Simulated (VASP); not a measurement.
# B23N24 (a cell with a defect) in VASP: notebook, part 3 of 3

VASP 6.6.1.

### 5 Single point, PBE, collinear spin

The input, INCAR:

```
SYSTEM = B23N24
PREC = Accurate
ENCUT = 520
EDIFF = 1E-7
ISMEAR = 0
SIGMA = 0.05
LREAL = Auto
LASPH = .True.
NELM = 150
ALGO = Normal
ISIF = 2
LWAVE = .False.
LCHARG = .False.
ISPIN = 2
MAGMOM = 0 0.2 0.2 0 0.2 0 0 0 0.2 0.2 0.2 0 0 0 0 0 0 0 0 0 0 0 0 0 0 0 0 0 0 0 0 0 0 0 0 0.41 0.05 0.41 0 0 0 0 0 0 0 0 0.41
LORBIT = 11
GGA = PE
NELECT = 191.0
NBANDS = 128
LUSENCCL = .False.
```

The input, KPOINTS:

```
regular mesh
0
Gamma
  2 2 2
  0 0 0
```

The input, POSCAR:

```
B23N24
1.0
    3.7473600000     -2.1635390000     -6.6357000000
    3.7473600000     -2.1635390000      6.6357000000
   -7.4947200000     -4.3270790000      0.0000000000
B N
23 24
Direct
    0.2096888055      0.4599223717      0.8334417573
    0.3788601068      0.6291068955      0.6686533199
    0.8753325074      0.1255036959      0.6665365362
    0.0438500455      0.2940684139      0.5001085411
    0.5457312992      0.7958737341      0.5018078018
    0.7105149029      0.9606984036      0.3326199503
    0.2113706764      0.4615446782      0.3342883617
    0.3771754095      0.6274095964      0.1667974500
    0.8774315307      0.1275521370      0.1651184230
    0.0422619073      0.2924122280      0.0003548746
    0.5436302127      0.7938692649     -0.0017400005
    0.6238902073      0.3727956732      0.8335653499
    0.1225804434      0.8741072156      0.8335639166
    0.2908573616      0.0396702710      0.6670849129
    0.7894515798      0.5410779279      0.6670868378
    0.9566762351      0.7071564726      0.5003441619
    0.4569235016      0.2069078839      0.5003446183
    0.6234599323      0.3737024007      0.3335668989
    0.1234774103      0.8736824171      0.3335630198
    0.2899056639      0.0403679869      0.1667841080
    0.7901489163      0.5401241988      0.1667837615
    0.9559286342      0.7075594697      0.0000443367
    0.4573378321      0.2061514521      0.0000453552
    0.4567409623      0.2067962145      0.8335650481
    0.9565578943      0.7069780497      0.8335650426
    0.1233067284      0.8736153488      0.6669062827
    0.6234025894      0.3735192586      0.6669077331
    0.7898399727      0.5405740044      0.5002414683
    0.2903424371      0.0400717704      0.5002410810
    0.4567713162      0.2070049624      0.3335660487
    0.9567837790      0.7069906581      0.3335640625
    0.1231807947      0.8738818562      0.1668889880
    0.6236617698      0.3734030017      0.1668898649
    0.7900551379      0.5401806190      0.0002216245
    0.2899744841      0.0402645516      0.0002215185
    0.8837037258      0.1338955776      0.8334382326
    0.3756191144      0.6258969321      0.8334439126
    0.5374720600      0.7876142484      0.6603765220
    0.0434921218      0.2937101979      0.6664643201
    0.2105657260      0.4608012398      0.5004741351
    0.7105444654      0.9606606506      0.4985681542
    0.8774774979      0.1276704769      0.3333899740
    0.3775216242      0.6277340043      0.3335016433
    0.5435201435      0.7937757193      0.1664549962
    0.0454566618      0.2955527671      0.1683409486
    0.2104738367      0.4606853391      0.0004128837
    0.7105498111      0.9606476554      0.0065958308
```

Potentials or basis: VASP PAW PBE potentials, release 64 (B, N).

Started as:

```console
cat potpaw_PBE.64/B/POTCAR potpaw_PBE.64/N/POTCAR > POTCAR
mpirun -np 1 vasp_std > vasp.out
```

OUTCAR:

```text
SYSTEM = B23N24
   PREC = Accurate
   ENCUT = 520
   EDIFF = 1E-7
   ISMEAR = 0
   LREAL = Auto
   LASPH = .True.
   NELM = 150
   ISIF = 2
   ISPIN = 2
   LORBIT = 11
   GGA = PE
   NELECT = 191.0

 ion  position               nearest neighbor table
   1  0.210  0.460  0.833-  37 1.44  46 1.44  39 1.44
   2  0.379  0.629  0.669-  38 1.41  37 1.44  40 1.46
   3  0.875  0.126  0.667-  36 1.41  41 1.44  39 1.46
   4  0.044  0.294  0.500-  39 1.44  40 1.44  42 1.44
   5  0.546  0.796  0.502-  38 1.41  41 1.44  43 1.46
   6  0.711  0.961  0.333-  41 1.44  44 1.44  42 1.44
[... 27 lines left out ...]
  34  0.790  0.540  0.000-  21 1.44  12 1.44  22 1.44
  35  0.290  0.040  0.000-  20 1.44  23 1.44  13 1.44
  36  0.884  0.134  0.833-   3 1.41  10 1.41
  37  0.376  0.626  0.833-   1 1.44  11 1.44   2 1.44
  38  0.537  0.788  0.660-   5 1.41   2 1.41
  39  0.043  0.294  0.666-   4 1.44   1 1.44   3 1.46
  40  0.211  0.461  0.500-   4 1.44   7 1.44   2 1.46
  41  0.711  0.961  0.499-   6 1.44   3 1.44   5 1.44
  42  0.877  0.128  0.333-   4 1.44   6 1.44   9 1.46
  43  0.378  0.628  0.334-   8 1.44   7 1.44   5 1.46
  44  0.544  0.794  0.166-   8 1.44   6 1.44  11 1.46
[... 2059 lines left out ...]

 VOLUME and BASIS-vectors are now :
 -----------------------------------------------------------------------------
  energy-cutoff  :      520.00
  volume of cell :      430.39
      direct lattice vectors                 reciprocal lattice vectors
     3.747360000 -2.163539000 -6.635700000     0.066713641 -0.115551405 -0.075350001
     3.747360000 -2.163539000  6.635700000     0.066713641 -0.115551405  0.075350001
    -7.494720000 -4.327079000  0.000000000    -0.066713625 -0.115551405  0.000000000

 POSITION                                       TOTAL-FORCE (eV/Angst)
 -----------------------------------------------------------------------------------
     -3.73714     -5.05510      1.66047         0.062724     -0.033737      0.001201
     -1.23415     -5.07409      1.66056         1.725225     -0.505555     -0.002864
     -1.24501     -5.04950     -4.97564        -1.298638     -1.283524      0.000061
     -2.48187     -2.89511      1.66037        -0.017225     -0.015688      0.000066
      1.26657     -5.07398      1.65987        -1.751122     -0.499349      0.001545
      3.76974     -5.05501      1.66014        -0.062792     -0.031494      0.000502
[... 39 lines left out ...]
      2.51198     -1.45387      1.66033         0.282948     -0.704608     -0.000417
      6.21314     -3.64424      1.65957        -0.615433     -0.385299      0.001059
 -----------------------------------------------------------------------------------
    total drift:                               -0.002885      0.000903     -0.000148

  FREE ENERGIE OF THE ION-ELECTRON SYSTEM (eV)
  ---------------------------------------------------
  free  energy   TOTEN  =      -398.1724079179 eV

  energy  without entropy=     -398.1492050474  energy(sigma->0) =     -398.16080648

 total charge

# of ion       s       p       d       tot
------------------------------------------
    1        0.755   1.463   0.000   2.218
    2        0.756   1.473   0.000   2.229
    3        0.756   1.474   0.000   2.230
    4        0.756   1.461   0.000   2.217
    5        0.756   1.474   0.000   2.230
    6        0.755   1.464   0.000   2.219
[... 39 lines left out ...]
   46        1.231   2.802   0.000   4.033
   47        1.248   2.639   0.000   3.887
--------------------------------------------------
tot         46.856 100.405   0.000 147.261

 magnetization (x)

# of ion       s       p       d       tot
------------------------------------------
    1       -0.000  -0.001   0.000  -0.001
    2        0.001   0.001   0.000   0.002
    3        0.001   0.001   0.000   0.002
    4        0.001   0.004   0.000   0.006
    5        0.001   0.001   0.000   0.002
    6       -0.000  -0.001   0.000  -0.001
[... 39 lines left out ...]
   46        0.002   0.011   0.000   0.013
   47        0.022   0.201   0.000   0.223
--------------------------------------------------
tot          0.085   0.698   0.000   0.782
```

Wall time 7.4 min (1 × NVIDIA H100 80GB with 1 thread of AMD EPYC 7R13 (Zen 3), shared host); peak memory 1.8 GiB.

What came out:

```
Free energy                                           : -398.1724 eV
Largest force                                         : 1.837 eV/Å
Net moment                                            : 1.00 μB per cell
Site moments                                          : B -0.00, +0.00, +0.01 (each value once); N -0.00, +0.23, +0.01, +0.22 (each value once) μB
Valence electrons inside the program's atomic spheres : B 2.22, 2.23, 2.19 (each value once); N 4.04, 3.89, 4.05, 4.03 (each value once)
```

Forces in eV/Å, atoms in the order of the input:
```
B    0.063 -0.034  0.001
B    1.725 -0.506 -0.003
B   -1.299 -1.284  0.000
B   -0.017 -0.016  0.000
B   -1.751 -0.499  0.002
B   -0.063 -0.031  0.001
B   -0.008  0.071  0.001
B    0.007  0.027 -0.001
B   -0.454  1.780  0.001
B    0.458  1.769  0.001
B    1.302 -1.249 -0.002
B   -0.056  0.033 -0.153
B   -0.057  0.033  0.154
B   -0.066 -0.106 -0.171
B   -0.066 -0.106  0.173
B   -0.042 -0.106  0.024
B   -0.042 -0.106 -0.026
B    0.043 -0.025 -0.001
B    0.043 -0.026  0.001
B    0.074  0.087  0.025
B    0.074  0.087 -0.025
B    0.056  0.112  0.173
B    0.055  0.111 -0.172
N    0.005 -0.003  0.155
N    0.005 -0.004 -0.157
N    0.038  0.081 -0.005
N    0.038  0.081  0.005
N    0.051  0.072 -0.065
N    0.051  0.072  0.064
N   -0.002  0.001  0.000
N   -0.002  0.001  0.000
N   -0.037 -0.079 -0.064
N   -0.037 -0.079  0.063
N   -0.051 -0.073  0.005
N   -0.051 -0.073 -0.005
N    0.619 -0.362 -0.001
N   -0.575  0.330  0.000
N    0.020  0.732  0.001
N    0.750  0.102  0.000
N   -0.448  0.609  0.000
N    0.574  0.341  0.001
N   -0.294 -0.695  0.000
N    0.449  0.596 -0.001
N   -0.748  0.089  0.000
N   -0.003 -0.665  0.001
N    0.283 -0.705  0.000
N   -0.615 -0.385  0.001
```

Levels at points of the mesh, in eV from the Fermi level:
Spin up:
```
           k point  band 92  band 93  band 94  band 95  band 96  band 97  band 98  band 99  band 100  band 101
(0.00, 0.00, 0.00)    -2.46    -1.88    -1.86    -0.72    -0.72     1.15     1.29     1.32      1.44      1.46
(0.50, 0.00, 0.00)    -2.47    -2.34    -1.91    -0.80    -0.78     1.34     1.41     2.27      2.28      2.43
(0.00, 0.50, 0.50)    -2.47    -2.34    -1.91    -0.80    -0.78     1.34     1.41     2.27      2.28      2.43
(0.00, 0.50, 0.00)    -2.47    -2.34    -1.91    -0.80    -0.78     1.34     1.41     2.27      2.28      2.43
(0.50, 0.00, 0.50)    -2.47    -2.34    -1.91    -0.80    -0.78     1.34     1.41     2.27      2.28      2.43
(0.50, 0.50, 0.00)    -2.48    -1.76    -1.76    -0.73    -0.72     1.14     1.18     1.22      1.23      1.36
(0.00, 0.00, 0.50)    -2.44    -2.31    -1.94    -0.80    -0.78     1.23     1.51     2.35      2.35      2.66
(0.50, 0.50, 0.50)    -2.49    -2.36    -1.87    -0.80    -0.78     1.27     1.42     2.20      2.24      2.27
```
Spin down:
| k point | band 94 | band 95 | band 96 | band 97 | band 98 | band 99 |
| --- | --- | --- | --- | --- | --- | --- |
| (0.00, 0.00, 0.00) | -1.75 | 0.04 | 0.04 | 1.14 | 1.29 | 1.32 |
| (0.50, 0.00, 0.00) | -1.79 | -0.02 | 0.00 | 1.34 | 1.41 | 2.27 |
| (0.00, 0.50, 0.50) | -1.79 | -0.02 | 0.00 | 1.34 | 1.41 | 2.27 |
| (0.00, 0.50, 0.00) | -1.79 | -0.02 | 0.00 | 1.34 | 1.41 | 2.27 |
| (0.50, 0.00, 0.50) | -1.79 | -0.02 | 0.00 | 1.34 | 1.41 | 2.27 |
| (0.50, 0.50, 0.00) | -1.65 | 0.04 | 0.04 | 1.14 | 1.19 | 1.21 |
| (0.00, 0.00, 0.50) | -1.82 | -0.02 | 0.00 | 1.23 | 1.51 | 2.35 |
| (0.50, 0.50, 0.50) | -1.75 | -0.02 | 0.00 | 1.27 | 1.43 | 2.20 |

Caveat: the k points lie up to 0.48 Å⁻¹ apart; the cell carries a net charge on a neutralising background, which shifts energy and pressure; the cell is charged against a uniform background, so pressure and absolute levels hang on convention.
